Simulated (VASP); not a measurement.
# Ta5Ti3 (P4/mmm) in VASP: further runs

The runs below take Ta5Ti3 through single point, with PBE.

Program: VASP 6.6.1. These are calculated values, not measurements. Logs are shortened: lines on timing, memory, paths and dates and some standing lists are left out, and cuts for length are marked.

## 1. The cell of the first run

The structure is tetragonal, space group P4/mmm (No. 123). The conventional cell has a = 3.971 Å, b = 3.971 Å, c = 9.177 Å, α = 90.00°, β = 90.00°, γ = 90.00°. Within 3.7 Å of Ti (site symmetry 4/mmm) lie 4 Ti at 2.81 Å and 8 Ta at 3.01 Å. Ti (site symmetry 4/mmm) has 12 Ta at 2.81 to 3.05 Å within 3.7 Å. Ti (site symmetry 4/mmm) has 4 Ti at 2.81 Å and 8 Ta at 3.01 Å within 3.7 Å. Within 3.7 Å of Ta (site symmetry 2mm) lie 6 Ta at 2.81 to 3.05 Å and 6 Ti at 3.01 to 3.05 Å. Ta (site symmetry 4/mmm) has 4 Ti at 2.81 Å and 8 Ta at 3.05 Å within 3.7 Å.

The cell was generated, and may not be a known phase.

## 2. Single point, PBE

Input file INCAR:

```
PREC = Accurate ; ENCUT = 500
EDIFF = 1E-6 ; ISMEAR = 0
SIGMA = 0.2 ; LREAL = F
LASPH = T ; NELM = 120
ALGO = Normal ; ISIF = 2
LWAVE = F ; LCHARG = F
GGA = PE ; NBANDS = 56
GGA_COMPAT = F
```

Input file KPOINTS:

```
Automatic mesh
0
Gamma
  4 4 2
```

Input file POSCAR:

```
Ta5Ti3
1.0
    3.9707914205      0.0000000000      0.0000000000
    0.0000000000      3.9707914205      0.0000000000
    0.0000000000      0.0000000000      9.1773816867
Ti Ta
3 5
Direct
    0.0000000000      0.0000000000      0.5000000000
    0.5000000000      0.5000000000      0.0000000000
    0.5000000000      0.5000000000      0.5000000000
    0.0000000000      0.5000000000      0.2529999113
    0.0000000000      0.5000000000      0.7470000887
    0.5000000000      0.0000000000      0.2529999113
    0.5000000000      0.0000000000      0.7470000887
    0.0000000000      0.0000000000      0.0000000000
```

Potentials or basis: VASP PAW PBE potentials, release 64 (Ti_sv, Ta_pv).

Run with:

```
$ cat potpaw_PBE.64/Ti_sv/POTCAR potpaw_PBE.64/Ta_pv/POTCAR > POTCAR
$ mpirun -np 1 vasp_std > vasp.out
```

OUTCAR:

```text
PREC = Accurate
   ENCUT = 500
   EDIFF = 1E-6
   ISMEAR = 0
   LREAL = F
   LASPH = T
   NELM = 120
   ISIF = 2
   GGA = PE

 ion  position               nearest neighbor table
   1  0.000  0.000  0.500-   3 2.81   3 2.81   3 2.81   3 2.81   7 3.01   4 3.01   4 3.01   5 3.01
                             5 3.01   6 3.01   7 3.01   6 3.01
   2  0.500  0.500  0.000-   8 2.81   8 2.81   8 2.81   8 2.81   4 3.05   6 3.05   7 3.05   5 3.05
                             4 3.05   5 3.05   6 3.05   7 3.05
   3  0.500  0.500  0.500-   1 2.81   1 2.81   1 2.81   1 2.81   7 3.01   4 3.01   6 3.01   7 3.01
                             5 3.01   4 3.01   5 3.01   6 3.01
   4  0.000  0.500  0.253-   6 2.81   6 2.81   6 2.81   6 2.81   3 3.01   3 3.01   1 3.01   1 3.01
                             2 3.05   2 3.05   8 3.05   8 3.05
   5  0.000  0.500  0.747-   7 2.81   7 2.81   7 2.81   7 2.81   3 3.01   3 3.01   1 3.01   1 3.01
                             2 3.05   2 3.05   8 3.05   8 3.05
   6  0.500  0.000  0.253-   4 2.81   4 2.81   4 2.81   4 2.81   3 3.01   1 3.01   1 3.01   3 3.01
                             2 3.05   2 3.05   8 3.05   8 3.05
   7  0.500  0.000  0.747-   5 2.81   5 2.81   5 2.81   5 2.81   3 3.01   1 3.01   1 3.01   3 3.01
                             2 3.05   2 3.05   8 3.05   8 3.05
   8  0.000  0.000  0.000-   2 2.81   2 2.81   2 2.81   2 2.81   7 3.05   4 3.05   4 3.05   5 3.05
                             5 3.05   6 3.05   7 3.05   6 3.05

  LATTYP: Found a simple tetragonal cell.
 ALAT       =     3.9707914205
 C/A-ratio  =     2.3112223018

  Lattice vectors:

 A1 = (   3.9707914205,   0.0000000000,   0.0000000000)
 A2 = (   0.0000000000,   3.9707914205,   0.0000000000)
 A3 = (   0.0000000000,   0.0000000000,   9.1773816867)

Analysis of symmetry for initial positions (statically):
=====================================================================
 Subroutine PRICEL returns:
 Original cell was already a primitive cell.

 Routine SETGRP: Setting up the symmetry group for a
 simple tetragonal supercell.

 Subroutine GETGRP returns: Found 16 space group operations
 (whereof 16 operations were pure point group operations)
 out of a pool of 16 trial point group operations.

The static configuration has the point symmetry D_4h.

Analysis of symmetry for dynamics (positions and initial velocities):
=====================================================================
 Subroutine PRICEL returns:
 Original cell was already a primitive cell.

 Routine SETGRP: Setting up the symmetry group for a
 simple tetragonal supercell.

 Subroutine GETGRP returns: Found 16 space group operations
 (whereof 16 operations were pure point group operations)
 out of a pool of 16 trial point group operations.

The dynamic configuration has the point symmetry D_4h.

 Subroutine INISYM returns: Found 16 space group operations
 (whereof 16 operations are pure point group operations),
 and found     1 'primitive' translations

----------------------------------------------------------------------------------------

                                     Primitive cell

  volume of cell :     144.7015

  direct lattice vectors                    reciprocal lattice vectors
     3.970791420  0.000000000  0.000000000     0.251838965  0.000000000  0.000000000
     0.000000000  3.970791420  0.000000000     0.000000000  0.251838965  0.000000000
     0.000000000  0.000000000  9.177381687     0.000000000  0.000000000  0.108963540

  length of vectors
     3.970791420  3.970791420  9.177381687     0.251838965  0.251838965  0.108963540

  position of ions in fractional coordinates (direct lattice)
     0.000000000  0.000000000  0.500000000
     0.500000000  0.500000000  0.000000000
     0.500000000  0.500000000  0.500000000
     0.000000000  0.500000000  0.252999911
     0.000000000  0.500000000  0.747000089
     0.500000000  0.000000000  0.252999911
     0.500000000  0.000000000  0.747000089
     0.000000000  0.000000000  0.000000000

  ion indices of the primitive-cell ions
   primitive index   ion index
                 1           1
                 2           2
                 3           3
                 4           4
                 5           5
                 6           6
                 7           7
                 8           8

----------------------------------------------------------------------------------------

 KPOINTS: Automatic mesh

Automatic generation of k-mesh.
 Grid dimensions read from file:
 generate k-points for:    4    4    2

 Generating k-lattice:

  Cartesian coordinates                     Fractional coordinates (reciprocal lattice)
     0.062959741  0.000000000  0.000000000     0.250000000  0.000000000  0.000000000
     0.000000000  0.062959741  0.000000000     0.000000000  0.250000000  0.000000000
     0.000000000  0.000000000  0.054481770     0.000000000  0.000000000  0.500000000

  Length of vectors
     0.062959741  0.062959741  0.054481770

  Shift w.r.t. Gamma in fractional coordinates (k-lattice)
     0.000000000  0.000000000  0.000000000

 Subroutine IBZKPT returns following result:
 ===========================================

 Found     12 irreducible k-points:

 Following reciprocal coordinates:
            Coordinates               Weight
  0.000000  0.000000  0.000000      1.000000
  0.250000  0.000000  0.000000      4.000000
  0.500000  0.000000  0.000000      2.000000
  0.250000  0.250000  0.000000      4.000000
  0.500000  0.250000  0.000000      4.000000
  0.500000  0.500000  0.000000      1.000000
  0.000000  0.000000  0.500000      1.000000
  0.250000  0.000000  0.500000      4.000000
  0.500000  0.000000  0.500000      2.000000
  0.250000  0.250000  0.500000      4.000000
  0.500000  0.250000  0.500000      4.000000
  0.500000  0.500000  0.500000      1.000000
   k-points           NKPTS =     12   k-points in BZ     NKDIM =     12   number of bands    NBANDS=     56
   number of dos      NEDOS =    301   number of ions     NIONS =      8
   total plane-waves  NPLWV =  63000
   dimension x,y,z NGX =    30 NGY =   30 NGZ =   70
   dimension x,y,z NGXF=    60 NGYF=   60 NGZF=  140
   ions per type =               3   5
   NGX,Y,Z   is equivalent  to a cutoff of  12.56, 12.56, 12.68 a.u.
   NGXF,Y,Z  is equivalent  to a cutoff of  25.12, 25.12, 25.36 a.u.
 SYSTEM =  unknown system
   PREC   = accura    normal or accurate (medium, high low for compatibility)
   ISTART =      0    job   : 0-new  1-cont  2-samecut
   ICHARG =      2    charge: 1-file 2-atom 10-const
   ISPIN  =      1    spin polarized calculation?
   LNONCOLLINEAR =      F non collinear calculations
   LSORBIT =      F    spin-orbit coupling
   LASPH  =      T    aspherical Exc in radial PAW
   ENCUT  =  500.0 eV  36.75 Ry    6.06 a.u.   7.24  7.24 16.73*2*pi/ulx,y,z
   NELM   =    120;   NELMIN=  2; NELMDL= -5     # of ELM steps
   EDIFF  = 0.1E-05   stopping-criterion for ELM
   LREAL  =      F    real-space projection
   EDIFFG = 0.1E-04   stopping-criterion for IOM
   NSW    =      0    number of steps for IOM
   IBRION =     -1    ionic relax: 0-MD 1-quasi-New 2-CG
   NFREE  =      0    steps in history (QN), initial steepest desc. (CG)
   ISIF   =      2    stress and relaxation
   ISYM   =      2    0-nonsym 1-usesym 2-fastsym
   POTIM  = 0.5000    time-step for ionic-motion
   TEBEG  =    0.0;   TEEND  =   0.0 temperature during run
   PSTRESS=    0.0 pullay stress
   NELECT =      91.0000    total number of electrons
   NUPDOWN=      -1.0000    fix difference up-down
   EMIN   =  10.00;   EMAX   =-10.00  energy-range for DOS
   EFERMI =   0.00;   METHOD = LEGACY
   ISMEAR =     0;   SIGMA  =   0.20  broadening in eV -4-tet -1-fermi 0-gaus
   EFERMI_NEDOS =   21; number of points for ismear=-14 and -15
   IALGO  =     38    algorithm
   IMIX   =      4    mixing-type and parameters
     AMIX     =   0.40;   BMIX     =  1.00
     AMIX_MAG =   1.60;   BMIX_MAG =  1.00
  volume/ion in A,a.u.               =      18.09       122.06
  Fermi-wavevector in a.u.,A,eV,Ry     =   1.402591  2.650512 26.766210  1.967261
  Thomas-Fermi vector in A             =   2.525337
   LORBIT       =      0    0 simple, 1 ext, 2 COOP (PROOUT), +10 PAW based schemes
   GGA     = PE    functional components
   LHFCALC =     F    Hartree Fock is set to
   AEXX    =    0.0000 exact exchange contribution
   IVDW    =     0    specifies the selected vdW correction
   LEPSILON=     F    determine dielectric tensor
   LRPA    =     F    only Hartree local field effects (RPA)
 non-spin polarized calculation
 Gauss-broadening in eV      SIGMA  =   0.20
  energy-cutoff  :      500.00
  volume of cell :      144.70
 maximum number of plane-waves:      3700
 NGX is ok and might be reduce to    30

 number of electron      90.9999979 magnetization

 Free energy of the ion-electron system (eV)
  ---------------------------------------------------
  ext. energy  EPLUGINS =         0.00000000
  ---------------------------------------------------
  free energy    TOTEN  =       -81.66445249 eV

  energy without entropy =      -81.46817465  energy(sigma->0) =      -81.56631357

 E-fermi :   6.4333     XC(G=0): -12.1286

 val. band max:        6.4254957499   @ k =   0.5000   0.2500   0.5000
 cond. band min:       6.4813874977   @ k =   0.5000   0.5000   0.5000
 fundamental gap:      0.0558917478
 Fermi energy:         6.4333376495

 k-point     1 :       0.0000    0.0000    0.0000
  band No.  band energies     occupation
      1     -50.2010      2.00000
      2     -50.0755      2.00000
      3     -50.0441      2.00000
      4     -27.8924      2.00000
      5     -27.8924      2.00000
      6     -27.8390      2.00000
[... 48 lines left out ...]
     55       8.9322      0.00000
     56       9.7686      0.00000

 k-point     2 :       0.2500    0.0000    0.0000
  band No.  band energies     occupation
      1     -50.1843      2.00000
      2     -50.0919      2.00000
      3     -50.0440      2.00000
      4     -27.7862      2.00000
      5     -27.7858      2.00000
      6     -27.7854      2.00000
[... 583 lines left out ...]
  band No.  band energies     occupation
      1     -50.1555      2.00000
      2     -50.1188      2.00000
      3     -50.0430      2.00000
      4     -28.0576      2.00000
      5     -27.9881      2.00000
      6     -27.9824      2.00000
[... 48 lines left out ...]
     55       8.0871      0.00000
     56       8.2252      0.00000

------------------------ aborting loop because EDIFF is reached ----------------------------------------

  FORCE on cell =-STRESS in cart. coord.  units (eV):
  Direction    XX          YY          ZZ          XY          YZ          ZX
  --------------------------------------------------------------------------------------
  -------------------------------------------------------------------------------------
  Total        0.0370402      0.0370402     -0.0775305      0.0000000      0.0000000      0.0000000
  in kB        0.4101199      0.4101199     -0.8584407      0.0000000      0.0000000      0.0000000
  external PRESSURE =      -0.0127337 kB  Pullay stress =       0.0000000 kB

 VOLUME and BASIS-vectors are now :
 -----------------------------------------------------------------------------
  energy-cutoff  :      500.00
  volume of cell :      144.70
      direct lattice vectors                 reciprocal lattice vectors
     3.970791420  0.000000000  0.000000000     0.251838965  0.000000000  0.000000000
     0.000000000  3.970791420  0.000000000     0.000000000  0.251838965  0.000000000
     0.000000000  0.000000000  9.177381687     0.000000000  0.000000000  0.108963540

 POSITION                                       TOTAL-FORCE (eV/Angst)
 -----------------------------------------------------------------------------------
      0.00000      0.00000      4.58869         0.000000      0.000000      0.000000
      1.98540      1.98540      0.00000         0.000000      0.000000      0.000000
      1.98540      1.98540      4.58869         0.000000      0.000000      0.000000
      0.00000      1.98540      2.32188         0.000000     -0.000000      0.011400
      0.00000      1.98540      6.85550         0.000000     -0.000000     -0.011400
      1.98540      0.00000      2.32188        -0.000000      0.000000      0.011400
      1.98540      0.00000      6.85550        -0.000000      0.000000     -0.011400
      0.00000      0.00000      0.00000         0.000000      0.000000      0.000000
 -----------------------------------------------------------------------------------
    total drift:                                0.000000      0.000000      0.000000

  FREE ENERGIE OF THE ION-ELECTRON SYSTEM (eV)
  ---------------------------------------------------
  free  energy   TOTEN  =       -81.6644524913 eV

  energy  without entropy=      -81.4681746468  energy(sigma->0) =      -81.56631357
```

Run time: 2.7 min. Hardware: 1 thread of Intel Xeon 8481C, shared host; peak memory 0.27 GiB.

Results:

```yaml
Free_energy: -81.6645 eV
Pressure: 0.0 GPa
Largest_force: 0.011 eV/Å
Band_gap_on_the_k_mesh: zero (an odd number of electrons rules out a gap without spin polarisation)
```

Forces in eV/Å, atoms in the order of the input:
```
Ti   0.000  0.000  0.000
Ti   0.000  0.000  0.000
Ti   0.000  0.000  0.000
Ta   0.000  0.000  0.011
Ta   0.000  0.000 -0.011
Ta   0.000  0.000  0.011
Ta   0.000  0.000 -0.011
Ta   0.000  0.000  0.000
```

Stress tensor (GPa, compression positive):
```
 0.04  0.00  0.00
 0.00  0.04  0.00
 0.00  0.00 -0.09
```

Caveat: the k points lie up to 0.40 Å⁻¹ apart, too coarse for converged energies and pressures of a metal; spin-orbit coupling is left out, which moves the levels of the heavy elements.

## 3. Single point, PBE

This run uses another cell than the first one, of 17.79 Å³/atom.

Input file INCAR:

```
PREC = Accurate
ENCUT = 500
EDIFF = 1E-6
ISMEAR = 0
SIGMA = 0.2
LREAL = False
LASPH = True
NELM = 120
ALGO = Normal
ISIF = 2
LWAVE = False
LCHARG = False
GGA = PE
NBANDS = 56
GGA_COMPAT = False
```

Input file KPOINTS:

```
Automatic mesh
0
Gamma
  5 5 2
```

Input file POSCAR:

```
Ta5Ti3
1.0
    3.3498588383      0.0000000000      0.0000000000
    0.0000000000      3.3498588383      0.0000000000
    0.0000000000      0.0000000000     12.6793181452
Ti Ta
3 5
Direct
    0.5000000000      0.5000000000      0.1221512544
    0.5000000000      0.5000000000      0.8778487456
    0.0000000000      0.0000000000      0.5000000000
    0.0000000000      0.0000000000      0.2498311523
    0.5000000000      0.5000000000      0.6273268892
    0.5000000000      0.5000000000      0.3726731108
    0.0000000000      0.0000000000      0.7501688477
    0.0000000000      0.0000000000      0.0000000000
```

Potentials or basis: VASP PAW PBE potentials, release 64 (Ti_sv, Ta_pv).

Run with:

```
$ cat potpaw_PBE.64/Ti_sv/POTCAR potpaw_PBE.64/Ta_pv/POTCAR > POTCAR
$ mpirun -np 1 vasp_std > vasp.out
```

Wall time 2 min (1 thread of Intel Xeon (Emerald Rapids), shared host); peak memory 0.26 GiB.

The run converged. Its results:

```
Free energy            : -81.9947 eV
Pressure               : 0.1 GPa
Largest force          : 0.044 eV/Å
Band gap on the k mesh : zero (an odd number of electrons rules out a gap without spin polarisation)
```

Forces in eV/Å, atoms in the order of the input:
```
Ti   0.000  0.000  0.044
Ti   0.000  0.000 -0.044
Ti   0.000  0.000  0.000
Ta   0.000  0.000 -0.011
Ta   0.000  0.000  0.012
Ta   0.000  0.000 -0.012
Ta   0.000  0.000  0.011
Ta   0.000  0.000  0.000
```

Levels at points of the mesh, in eV from the Fermi level:
| k point | band 43 | band 44 | band 45 | band 46 | band 47 | band 48 |
| --- | --- | --- | --- | --- | --- | --- |
| (0.00, 0.00, 0.00) | 0.70 | 0.79 | 0.79 | 0.99 | 0.99 | 1.04 |
| (0.00, 0.00, 0.50) | 0.63 | 0.82 | 0.82 | 0.93 | 0.93 | 0.95 |

Caveat: the k points lie up to 0.38 Å⁻¹ apart, too coarse for converged energies and pressures of a metal; spin-orbit coupling is left out, which moves the levels of the heavy elements.

The gap in the log of VASP goes by the Fermi energy; the results here count the filled bands.